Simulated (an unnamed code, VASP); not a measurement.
# One calculation of Na3TlCl4, two programs

File INCAR:

```
PREC = Accurate
ENCUT = 600
EDIFF = 1E-6
ISMEAR = 0
SIGMA = 0.1
LREAL = F
LASPH = T
NELM = 60
ALGO = Normal
ISIF = 3
LWAVE = F
LCHARG = F
GGA = PE
IBRION = 2
NSW = 90
EDIFFG = -0.04
```

The input KPOINTS:

```
regular mesh
0
Gamma
  4 4 4
```

POSCAR

```
Na3TlCl4
1.0
    4.5249477899     -4.1401375454      0.0000000000
    4.5249477899      4.1401375454      0.0000000000
   -4.4219760976      0.0000000000      5.7632052124
Na Tl Cl
3 1 4
Direct
    0.4033447808      0.5966552192      0.5000000000
    0.5994923760      0.4005076240      0.0000000000
    0.1340375885      0.8659624115      0.0000000000
    0.9047772929      0.0952227071      0.5000000000
    0.1255321852      0.4405373999      0.0407901064
    0.5594626001      0.8744678148      0.9592098936
    0.4145732599      0.1449234447      0.5092432336
    0.8550765553      0.5854267401      0.4907567664
```

Input for the unnamed code:

```yaml
crystal:
  lattice:
    - [4.5249477899, -4.1401375454, 0.0]
    - [4.5249477899, 4.1401375454, 0.0]
    - [-4.4219760976, 0.0, 5.7632052124]
  atoms:
    - { symbol: Na, position: [0.4033447808, 0.5966552192, 0.5] }
    - { symbol: Na, position: [0.599492376, 0.400507624, 0.0] }
    - { symbol: Na, position: [0.1340375885, 0.8659624115, 0.0] }
    - { symbol: Tl, position: [0.9047772929, 0.0952227071, 0.5] }
    - { symbol: Cl, position: [0.1255321852, 0.4405373999, 0.0407901064] }
    - { symbol: Cl, position: [0.5594626001, 0.8744678148, 0.9592098936] }
    - { symbol: Cl, position: [0.4145732599, 0.1449234447, 0.5092432336] }
    - { symbol: Cl, position: [0.8550765553, 0.5854267401, 0.4907567664] }
basis:
  ecutwfc: 420
kpoints:
  mp_grid: { grid: [4, 4, 4] }
hamiltonian:
  xc: pbe
scf:
  occupations: { method: gaussian, width: 0.1 }
  lower_state_search: "off"
output:
  forces: true
  stress: true
  eigenvalues: true
relax:
  adjacent_minimum: "off"
  f_tol: 0.04
  max_steps: 70
  cell: { stress_tol: 0.4 }
```

Change from the starting cell: the structure that the rattled cell fell into.

Alike in both runs: task relaxation of cell and atoms; functional PBE; k mesh 4 × 4 × 4; occupations gaussian, width 0.1 eV; no spin polarisation.

|  | VASP | unnamed code |
| --- | --- | --- |
| version | VASP 6.6.1 | unnamed code |
| potentials or method | VASP PAW PBE potentials, release 64 (Na_pv, Tl_d, Cl) | scalar-relativistic, plane waves, PAW |
| plane-wave cutoff (eV) | 600 | 420 |
| valence electrons in the cell | 62 | 68 |

```tsv
	VASP	unnamed code	unnamed code less VASP
gap on the k mesh at the Fermi level, each at its own relaxed structure (eV)	3.17	3.15	-0.023
relaxed volume (Å³/atom)	26.81	26.70	-0.116
relaxed length of the cell vector where the two differ most in proportion (Å)	7.295	7.260	-0.0342
```

VASP's potentials hold 62 valence electrons a cell and the unnamed code's 68, so a difference there can come from the potentials and not from the codes.

Neither program's run includes spin-orbit coupling.

Time and hardware:

|  | unnamed code | VASP |
| --- | --- | --- |
| wall time | 167 s | not given |
| run on | 1 thread | 1 core |
| processor | Arm Neoverse N1 | AMD EPYC 7R13 |
| launch command | `dft run input.yaml --threads 1 --pin off --max-ram 2048MiB --backend cpu --events-out ev --progress --plain --runs-dir out` | `mpirun -np 1 vasp_std > vasp.out` |

Each run was timed once on a host shared with other jobs, which can slow it. The unnamed code's time covers its whole relaxation, of 5 steps. The unnamed code was a development build.
